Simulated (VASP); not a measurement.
# Ge5S (P4/mmm) in VASP: further runs

Ge5S is run at these levels: PBE; tasks: single point.

Everything below comes from runs of VASP 6.6.1. Logs are shortened: lines on timing, memory, paths and dates and some standing lists are left out, and cuts for length are marked.

## 1. The cell of the first run

Symmetry: P4/mmm, No. 123, tetragonal system. The conventional cell has a = 7.851 Å, b = 7.851 Å, c = 2.525 Å, α = 90.00°, β = 90.00°, γ = 90.00°. Within 3.3 Å of Ge (site symmetry m2m) lie 4 Ge at 2.53 to 2.65 Å. Ge (site symmetry 4/mmm) has 6 Ge at 2.53 to 2.65 Å within 3.3 Å. Within 3.3 Å of S (site symmetry 4/mmm) lie 2 S at 2.53 Å.

The cell was generated, and may not be a known phase.

## 2. Single point, PBE

INCAR reads:

```
SYSTEM = Ge5S
ALGO = Normal ; EDIFF = 1E-6
ENCUT = 520 ; GGA = PE
ISIF = 2 ; ISMEAR = 0
LASPH = .TRUE. ; LCHARG = .FALSE.
LREAL = .FALSE. ; LWAVE = .FALSE.
NBANDS = 47 ; NELM = 100
PREC = Accurate ; SIGMA = 0.1
```

KPOINTS reads:

```
k-points
0
G
  6 6 14
  0 0 0
```

POSCAR reads:

```
Ge5S
1.0
    7.8511107391      0.0000000000      0.0000000000
    0.0000000000      7.8511107391      0.0000000000
    0.0000000000      0.0000000000      2.5251220672
Ge S
5 1
Direct
    0.8377581874      0.5000000000      0.0000000000
    0.1622418126      0.5000000000      0.0000000000
    0.5000000000      0.8377581874      0.0000000000
    0.5000000000      0.1622418126      0.0000000000
    0.5000000000      0.5000000000      0.0000000000
    0.0000000000      0.0000000000      0.5000000000
```

Potentials or basis: VASP PAW PBE potentials, release 64 (Ge_d, S).

On the command line:

```bash
$ cat potpaw_PBE.64/Ge_d/POTCAR potpaw_PBE.64/S/POTCAR > POTCAR
$ mpirun -np 1 vasp_std > vasp.out
```

OUTCAR:

```text
SYSTEM = Ge5S
   EDIFF = 1E-6
   ENCUT = 520
   GGA = PE
   ISIF = 2
   ISMEAR = 0
   LASPH = .TRUE.
   LREAL = .FALSE.
   NELM = 100
   PREC = Accurate

 ion  position               nearest neighbor table
   1  0.838  0.500  0.000-   2 2.55   5 2.65
   2  0.162  0.500  0.000-   1 2.55   5 2.65
   3  0.500  0.838  0.000-   4 2.55   5 2.65
   4  0.500  0.162  0.000-   3 2.55   5 2.65
   5  0.500  0.500  0.000-   1 2.65   2 2.65   3 2.65   4 2.65
   6  0.000  0.000  0.500-

  LATTYP: Found a simple tetragonal cell.
 ALAT       =     7.8511107391
 C/A-ratio  =     0.3216260923

  Lattice vectors:

 A1 = (   7.8511107391,   0.0000000000,   0.0000000000)
 A2 = (   0.0000000000,   7.8511107391,   0.0000000000)
 A3 = (   0.0000000000,   0.0000000000,   2.5251220672)

Analysis of symmetry for initial positions (statically):
=====================================================================
 Subroutine PRICEL returns:
 Original cell was already a primitive cell.

 Routine SETGRP: Setting up the symmetry group for a
 simple tetragonal supercell.

 Subroutine GETGRP returns: Found 16 space group operations
 (whereof 16 operations were pure point group operations)
 out of a pool of 16 trial point group operations.

The static configuration has the point symmetry D_4h.

Analysis of symmetry for dynamics (positions and initial velocities):
=====================================================================
 Subroutine PRICEL returns:
 Original cell was already a primitive cell.

 Routine SETGRP: Setting up the symmetry group for a
 simple tetragonal supercell.

 Subroutine GETGRP returns: Found 16 space group operations
 (whereof 16 operations were pure point group operations)
 out of a pool of 16 trial point group operations.

The dynamic configuration has the point symmetry D_4h.

 Subroutine INISYM returns: Found 16 space group operations
 (whereof 16 operations are pure point group operations),
 and found     1 'primitive' translations

----------------------------------------------------------------------------------------

                                     Primitive cell

  volume of cell :     155.6484

  direct lattice vectors                    reciprocal lattice vectors
     7.851110739  0.000000000  0.000000000     0.127370513  0.000000000  0.000000000
     0.000000000  7.851110739  0.000000000     0.000000000  0.127370513  0.000000000
     0.000000000  0.000000000  2.525122067     0.000000000  0.000000000  0.396020459

  length of vectors
     7.851110739  7.851110739  2.525122067     0.127370513  0.127370513  0.396020459

  position of ions in fractional coordinates (direct lattice)
     0.837758187  0.500000000  0.000000000
     0.162241813  0.500000000  0.000000000
     0.500000000  0.837758187  0.000000000
     0.500000000  0.162241813  0.000000000
     0.500000000  0.500000000  0.000000000
     0.000000000  0.000000000  0.500000000

  ion indices of the primitive-cell ions
   primitive index   ion index
                 1           1
                 2           2
                 3           3
                 4           4
                 5           5
                 6           6

----------------------------------------------------------------------------------------

 KPOINTS: k-points

Automatic generation of k-mesh.
 Grid dimensions read from file:
 generate k-points for:    6    6   14

 Generating k-lattice:

  Cartesian coordinates                     Fractional coordinates (reciprocal lattice)
     0.021228419  0.000000000  0.000000000     0.166666667  0.000000000  0.000000000
     0.000000000  0.021228419  0.000000000     0.000000000  0.166666667  0.000000000
     0.000000000  0.000000000  0.028287176     0.000000000  0.000000000  0.071428571

  Length of vectors
     0.021228419  0.021228419  0.028287176

  Shift w.r.t. Gamma in fractional coordinates (k-lattice)
     0.000000000  0.000000000  0.000000000

 Subroutine IBZKPT returns following result:
 ===========================================

 Found     80 irreducible k-points:

 Following reciprocal coordinates:
            Coordinates               Weight
  0.000000  0.000000  0.000000      1.000000
  0.166667  0.000000  0.000000      4.000000
  0.333333  0.000000  0.000000      4.000000
  0.500000  0.000000  0.000000      2.000000
  0.166667  0.166667  0.000000      4.000000
  0.333333  0.166667  0.000000      8.000000
[... 16 lines left out ...]
  0.333333  0.000000  0.142857      8.000000
  0.500000  0.000000  0.142857      4.000000
 [... further k-points ...]
   k-points           NKPTS =     80   k-points in BZ     NKDIM =     80   number of bands    NBANDS=     47
   number of dos      NEDOS =    301   number of ions     NIONS =      6
   total plane-waves  NPLWV =  72000
   dimension x,y,z NGX =    60 NGY =   60 NGZ =   20
   dimension x,y,z NGXF=   120 NGYF=  120 NGZF=   40
   ions per type =               5   1
   NGX,Y,Z   is equivalent  to a cutoff of  12.70, 12.70, 13.17 a.u.
   NGXF,Y,Z  is equivalent  to a cutoff of  25.41, 25.41, 26.33 a.u.
 SYSTEM =  Ge5S
   PREC   = accura    normal or accurate (medium, high low for compatibility)
   ISTART =      0    job   : 0-new  1-cont  2-samecut
   ICHARG =      2    charge: 1-file 2-atom 10-const
   ISPIN  =      1    spin polarized calculation?
   LNONCOLLINEAR =      F non collinear calculations
   LSORBIT =      F    spin-orbit coupling
   LASPH  =      T    aspherical Exc in radial PAW
   ENCUT  =  520.0 eV  38.22 Ry    6.18 a.u.  14.60 14.60  4.70*2*pi/ulx,y,z
   NELM   =    100;   NELMIN=  2; NELMDL= -5     # of ELM steps
   EDIFF  = 0.1E-05   stopping-criterion for ELM
   LREAL  =      F    real-space projection
   EDIFFG = 0.1E-04   stopping-criterion for IOM
   NSW    =      0    number of steps for IOM
   IBRION =     -1    ionic relax: 0-MD 1-quasi-New 2-CG
   NFREE  =      0    steps in history (QN), initial steepest desc. (CG)
   ISIF   =      2    stress and relaxation
   ISYM   =      2    0-nonsym 1-usesym 2-fastsym
   POTIM  = 0.5000    time-step for ionic-motion
   TEBEG  =    0.0;   TEEND  =   0.0 temperature during run
   PSTRESS=    0.0 pullay stress
   NELECT =      76.0000    total number of electrons
   NUPDOWN=      -1.0000    fix difference up-down
   EMIN   =  10.00;   EMAX   =-10.00  energy-range for DOS
   EFERMI =   0.00;   METHOD = LEGACY
   ISMEAR =     0;   SIGMA  =   0.10  broadening in eV -4-tet -1-fermi 0-gaus
   EFERMI_NEDOS =   21; number of points for ismear=-14 and -15
   IALGO  =     38    algorithm
   IMIX   =      4    mixing-type and parameters
     AMIX     =   0.40;   BMIX     =  1.00
     AMIX_MAG =   1.60;   BMIX_MAG =  1.00
  volume/ion in A,a.u.               =      25.94       175.06
  Fermi-wavevector in a.u.,A,eV,Ry     =   1.289133  2.436109 22.611042  1.661865
  Thomas-Fermi vector in A             =   2.421045
   LORBIT       =      0    0 simple, 1 ext, 2 COOP (PROOUT), +10 PAW based schemes
   GGA     = PE    functional components
   LHFCALC =     F    Hartree Fock is set to
   AEXX    =    0.0000 exact exchange contribution
   IVDW    =     0    specifies the selected vdW correction
   LEPSILON=     F    determine dielectric tensor
   LRPA    =     F    only Hartree local field effects (RPA)
 non-spin polarized calculation
 Gauss-broadening in eV      SIGMA  =   0.10
  energy-cutoff  :      520.00
  volume of cell :      155.65
 maximum number of plane-waves:      4233
 NGX is ok and might be reduce to    60

 number of electron      75.9999981 magnetization

 Free energy of the ion-electron system (eV)
  ---------------------------------------------------
  ext. energy  EPLUGINS =         0.00000000
  ---------------------------------------------------
  free energy    TOTEN  =       -22.61566346 eV

  energy without entropy =      -22.59136443  energy(sigma->0) =      -22.60351395

 E-fermi :   3.1407     XC(G=0):  -9.1898

 val. band max:        3.1179956254   @ k =   0.0000   0.0000   0.3571
 cond. band min:       3.1456968017   @ k =   0.3333   0.3333   0.4286
 fundamental gap:      0.0277011763
 Fermi energy:         3.1407490422

 k-point     1 :       0.0000    0.0000    0.0000
  band No.  band energies     occupation
      1     -21.6930      2.00000
      2     -21.6778      2.00000
      3     -21.6363      2.00000
      4     -21.6363      2.00000
      5     -21.6356      2.00000
      6     -21.6056      2.00000
[... 39 lines left out ...]
     46      10.0927      0.00000
     47      10.6735      0.00000

 k-point     2 :       0.1667    0.0000    0.0000
  band No.  band energies     occupation
      1     -21.6913      2.00000
      2     -21.6755      2.00000
      3     -21.6402      2.00000
      4     -21.6363      2.00000
      5     -21.6328      2.00000
      6     -21.6033      2.00000
[... 39 lines left out ...]
     46      10.4753      0.00000
     47      10.8993      0.00000

 k-point     3 :       0.3333    0.0000    0.0000
  band No.  band energies     occupation
      1     -21.6889      2.00000
      2     -21.6685      2.00000
      3     -21.6457      2.00000
      4     -21.6363      2.00000
      5     -21.6310      2.00000
      6     -21.5965      2.00000
[... 39 lines left out ...]
     46       9.5893      0.00000
     47      11.0668      0.00000

 k-point     4 :       0.5000    0.0000    0.0000
  band No.  band energies     occupation
      1     -21.6882      2.00000
      2     -21.6626      2.00000
      3     -21.6500      2.00000
      4     -21.6363      2.00000
      5     -21.6304      2.00000
      6     -21.5910      2.00000
[... 939 lines left out ...]
     46       9.9459      0.00000
     47      10.1512      0.00000

 k-point    23 :       0.3333    0.0000    0.1429
  band No.  band energies     occupation
      1     -21.6368      2.00000
      2     -21.6126      2.00000
      3     -21.5806      2.00000
      4     -21.5758      2.00000
      5     -21.5731      2.00000
      6     -21.5695      2.00000
[... 39 lines left out ...]
     46       9.6658      0.00000
     47       9.9352      0.00000

 k-point    24 :       0.5000    0.0000    0.1429
  band No.  band energies     occupation
      1     -21.6368      2.00000
      2     -21.5965      2.00000
      3     -21.5864      2.00000
      4     -21.5758      2.00000
      5     -21.5731      2.00000
      6     -21.5652      2.00000
[... 39 lines left out ...]
     46       9.7336      0.00000
     47       9.7943      0.00000

 [... further k-points ...]

------------------------ aborting loop because EDIFF is reached ----------------------------------------

  FORCE on cell =-STRESS in cart. coord.  units (eV):
  Direction    XX          YY          ZZ          XY          YZ          ZX
  --------------------------------------------------------------------------------------
  -------------------------------------------------------------------------------------
  Total        0.0599892      0.0599892      0.0692904      0.0000000      0.0000000     -0.0000000
  in kB        0.6175032      0.6175032      0.7132460      0.0000000      0.0000000     -0.0000000
  external PRESSURE =       0.6494174 kB  Pullay stress =       0.0000000 kB

 VOLUME and BASIS-vectors are now :
 -----------------------------------------------------------------------------
  energy-cutoff  :      520.00
  volume of cell :      155.65
      direct lattice vectors                 reciprocal lattice vectors
     7.851110739  0.000000000  0.000000000     0.127370513  0.000000000  0.000000000
     0.000000000  7.851110739  0.000000000     0.000000000  0.127370513  0.000000000
     0.000000000  0.000000000  2.525122067     0.000000000  0.000000000  0.396020459

 POSITION                                       TOTAL-FORCE (eV/Angst)
 -----------------------------------------------------------------------------------
      6.57733      3.92556      0.00000        -0.003104      0.000000     -0.000000
      1.27378      3.92556      0.00000         0.003104     -0.000000      0.000000
      3.92556      6.57733      0.00000         0.000000     -0.003104      0.000000
      3.92556      1.27378      0.00000        -0.000000      0.003104     -0.000000
      3.92556      3.92556      0.00000        -0.000000      0.000000     -0.000000
      0.00000      0.00000      1.26256        -0.000000      0.000000     -0.000000
 -----------------------------------------------------------------------------------
    total drift:                                0.000000      0.000000     -0.000000

  FREE ENERGIE OF THE ION-ELECTRON SYSTEM (eV)
  ---------------------------------------------------
  free  energy   TOTEN  =       -22.6156634583 eV

  energy  without entropy=      -22.5913644330  energy(sigma->0) =      -22.60351395
```

Wall time 8.9 min (1 thread of Intel Xeon Platinum 8259CL at 2.50GHz (Skylake/Cascade Lake), shared host); peak memory 0.54 GiB.

What came out:

* Free energy: -22.6157 eV
* Pressure: 0.1 GPa
* Largest force: 0.003 eV/Å
* Band gap on the k mesh: zero (bands 38 and 39 overlap by 1.82 eV)

Forces in eV/Å, atoms in the order of the input:
```
Ge  -0.003  0.000  0.000
Ge   0.003  0.000  0.000
Ge   0.000 -0.003  0.000
Ge   0.000  0.003  0.000
Ge   0.000  0.000  0.000
S    0.000  0.000  0.000
```

(Continued in part 2 of 2.)

The gap in the log of VASP goes by the Fermi energy; the results here count the filled bands.